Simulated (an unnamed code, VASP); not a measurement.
# InSe: VASP beside the unnamed code

The input INCAR:

```
SYSTEM = InSe
ALGO = Normal ; EDIFF = 1E-6
ENCUT = 500 ; GGA = PS
GGA_COMPAT = .False. ; ISIF = 2
ISMEAR = 0 ; LASPH = .True.
LCHARG = .False. ; LREAL = .False.
LWAVE = .False. ; NBANDS = 27
NELM = 120 ; PREC = Accurate
SIGMA = 0.02
```

The input KPOINTS:

```
k-points
0
Gamma
  12 12 12
  0 0 0
```

Contents of POSCAR:

```
InSe
1.0
    2.0044546171      1.1572724128      8.4295996838
   -2.0044546171      1.1572724128      8.4295996838
    0.0000000000     -2.3145448255      8.4295996838
In Se
2 2
Direct
    0.0007716448      0.0007716448      0.0007716448
    0.1105681899      0.1105681899      0.1105681899
    0.6169296243      0.6169296243      0.6169296243
    0.8277305410      0.8277305410      0.8277305410
```

Input for the unnamed code:

```yaml
crystal:
  lattice:
    - [2.0044546171, 1.1572724128, 8.4295996838]
    - [-2.0044546171, 1.1572724128, 8.4295996838]
    - [0.0, -2.3145448255, 8.4295996838]
  atoms:
    - { symbol: In, position: [0.0007716448, 0.0007716448, 0.0007716448] }
    - { symbol: In, position: [0.1105681899, 0.1105681899, 0.1105681899] }
    - { symbol: Se, position: [0.6169296243, 0.6169296243, 0.6169296243] }
    - { symbol: Se, position: [0.827730541, 0.827730541, 0.827730541] }
basis:
  ecutwfc: 420
kpoints:
  mp_grid: { grid: [12, 12, 12] }
  band_path: { path: [VBM, CBM], npoints: 2 }
hamiltonian:
  xc: pbesol
scf:
  occupations: { method: gaussian, width: 0.02 }
output:
  forces: false
  stress: false
  eigenvalues: true
checkpoint:
  read: start.run
  write: ck
  compress: false
  write_wavefunctions: false
  write_every: 100000
```

Alike in both runs: task single point; functional PBEsol; k mesh 12 × 12 × 12; occupations gaussian, width 0.02 eV; no spin polarisation.

|  | VASP | unnamed code |
| --- | --- | --- |
| version | VASP 6.6.1 | unnamed code |
| potentials or method | VASP PAW PBE potentials, release 64 (In_d, Se) | scalar-relativistic, plane waves, PAW |
| plane-wave cutoff (eV) | 500 | 420 |
| valence electrons in the cell | 38 | 58 |

```csv
,VASP,unnamed code,unnamed code less VASP
gap on the k mesh at the Fermi level (eV),0.36,0.37,+0.012
least direct gap on the mesh (eV),0.36,0.37,+0.012
```

VASP's potentials were made for PBE, not for PBEsol. The functional is the same, so the differences come from potentials, cutoffs and numerics. VASP's potentials hold 38 valence electrons a cell and the unnamed code's 58, so a difference there can come from the potentials and not from the codes.

How long it took:

- unnamed code: 29 s of wall time on 2 threads of an Intel Xeon Platinum 8259CL (Skylake/Cascade Lake), started by `dft run input.yaml --threads 2 --pin off --max-ram 5120MiB --backend cpu --events-out ev --progress --plain --runs-dir out`.

Each time is that of a single run on a shared host, so it is rough. A run may also have computed things that aren't shown. The unnamed code was a development build.
